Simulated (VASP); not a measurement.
Runs of VASP 6.6.1 on BN. The structure is that of space group P6_3/mmc (No. 194), or close to it. The cells are those of the table. 

| task | cell | k mesh | smearing | gap on the mesh (eV) | pressure (GPa) |
| --- | --- | --- | --- | --- | --- |
| single point | a = 2.489, b = 2.489, c = 5.761 Å, angles 90.0, 90.0, 120.0°, 4 atoms | 12 × 12 × 4 | gaussian 0.02 eV | 4.10 | 12.4 |
| single point | a = 2.497, b = 2.497, c = 6.084 Å, angles 90.0, 90.0, 120.0°, 4 atoms | 18 × 18 × 6 | gaussian 0.02 eV | 4.11 | 7.4 |
| single point | a = 2.480, b = 2.480, c = 5.488 Å, angles 90.0, 90.0, 120.0°, 4 atoms | 18 × 18 × 6 | gaussian 0.02 eV | (a) | 18.6 |
| relaxation of cell and atoms | relaxed to 12.5 GPa from a = 2.489, b = 2.489, c = 5.761 Å, angles 90.0, 90.0, 120.0°, 4 atoms | 12 × 12 × 4 | gaussian 0.02 eV | 4.10 | 12.5 |
| single point | a = 2.498, b = 2.498, c = 6.636 Å, angles 90.0, 90.0, 120.0°, 4 atoms | 9 × 9 × 4 | gaussian 0.1 eV | (b) | 5.0 |

Alike in all rows: level PBE; potentials or basis VASP PAW PBE potentials, release 64 (B, N); no spin polarisation; cutoff (eV) 600.

Problem. Estimate the missing entries.

Solution. (a) 4.01; (b) 4.41.

Caveats: the cell stands under pressure (at least some runs); this functional lacks dispersion, which binds layers or chains, so the pressure and a relaxed spacing across them are unreliable (at least some runs); the cell is relaxed towards a set pressure, so the run minimises the enthalpy, not the energy (at least some runs).

A k mesh can miss the band edges.

Wall-clock times with 4 atoms in the input: PBE single point (4 runs), 12 to 77 s each; PBE cell relaxation, 53 s. They ran on one MPI rank of Intel Xeon (Emerald Rapids) or Intel Xeon 8481C. Launch command: `mpirun -np 1 vasp_std > vasp.out`. This isn't a like-for-like benchmark. The hosts were shared, so the times are rough.
